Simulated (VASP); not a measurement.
Input of a VASP 6.6.1 run:

Contents of INCAR:

```
SYSTEM = P
PREC = Accurate ; ENCUT = 520
EDIFF = 1E-6 ; ISMEAR = 0
SIGMA = 0.15 ; LREAL = .False.
LASPH = .True. ; NELM = 80
ALGO = Normal ; ISIF = 2
LWAVE = .False. ; LCHARG = .False.
GGA = PS ; IVDW = 12
NBANDS = 12
```

File KPOINTS:

```
regular mesh
0
Gamma
  18 18 18
  0 0 0
```

The input POSCAR:

```
P
1.0
   -1.6915100431      2.5151650373      1.8961230185
    1.6915100431     -2.5151650373      1.8961230185
    1.6915100431      2.5151650373     -1.8961230185
P
2
Direct
    0.8033091100      0.0533091100      0.7500000000
    0.1966908900      0.9466908900      0.2500000000
```

Potentials or basis: VASP PAW PBE potentials, release 64 (P).

Command:

```sh
$ cat potpaw_PBE.64/P/POTCAR > POTCAR
$ mpirun -np 1 vasp_std > vasp.out
```

What does it give for the band gap on the k mesh?

Zero (bands 5 and 6 overlap by 0.96 eV).

Predict the pressure.

-6.0 GPa.

Stress tensor (GPa, compression positive):
```
-5.40  0.00  0.00
 0.00 -5.03  0.00
 0.00  0.00 -7.51
```

Caveat: the cell differs from its parent crystal (strain +0.0200 x Voigt [0, 0, 1, 0, 0, 0]); the cell stands under tension; the PAW data sets were made with another functional, which shifts forces and pressure a little.

Timing: the PBEsol+D3(BJ) single point behind this (2 atoms in its input) took 99 s (wall time) on one MPI rank of Intel Xeon 6975P-C (Granite Rapids). The host was shared with other jobs, which can slow a run.
